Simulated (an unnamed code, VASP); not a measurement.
**Two plane-wave programs on La5O**

```xyz
6
Lattice="0.0000 4.2970 4.2970 4.2970 0.0000 4.2970 4.2970 4.2970 0.0000" Properties=species:S:1:pos:R:3 pbc="T T T"
La    5.3712    3.2227    3.2227
La    5.3712    5.3712    5.3712
La    3.2227    5.3712    3.2227
La    3.2227    3.2227    5.3712
La    2.1485    2.1485    2.1485
O     0.0000    0.0000    0.0000
```

Change from the starting cell: species swapped into the DyCu5 type (F-43m, No. 216).

Alike in both runs: task relaxation of cell and atoms; functional PBE; k mesh 4 × 4 × 4; occupations gaussian, width 0.1 eV; no spin polarisation.

```csv
,VASP,unnamed code
version,VASP 6.6.1,unnamed code
potentials or method,"VASP PAW PBE potentials, release 64 (La, O), cutoff 600 eV","scalar-relativistic, plane waves, PAW"
valence electrons in the cell,61,61
```

VASP gave:

* gap on the k mesh at the Fermi level, each at its own relaxed structure (eV): none
* relaxed volume (Å³/atom): 33.40
* relaxed cell length with the largest relative difference (Å): 6.569

Question: Estimate the unnamed code's values.

Answer: gap on the k mesh at the Fermi level, each at its own relaxed structure (eV): none; relaxed volume (Å³/atom): 33.30; relaxed cell length with the largest relative difference (Å): 6.562.

A gap of «none» marks a metal or a gap that the smearing closes.

Neither program's run includes spin-orbit coupling. Noted on VASP's run: the volume moved by over 15 %.

Time and hardware:

|  | VASP | unnamed code |
| --- | --- | --- |
| wall time | not given | 84 s |
| run on | 1 core | 1 thread |
| processor | Intel Xeon 6975P-C (Granite Rapids) | Intel Xeon at 2.5 GHz (Skylake/Cascade Lake) |
| launch command | `mpirun -np 1 vasp_std > vasp.out` | `dft run input.yaml --threads 1 --pin off --max-ram 2560MiB --backend cpu --events-out ev --progress --plain --runs-dir out` |

Each time is that of a single run on a host shared with other jobs, which can slow it. The unnamed code's time covers its whole relaxation, of 7 steps. The unnamed code was a development build. These times show the scale of the cost.
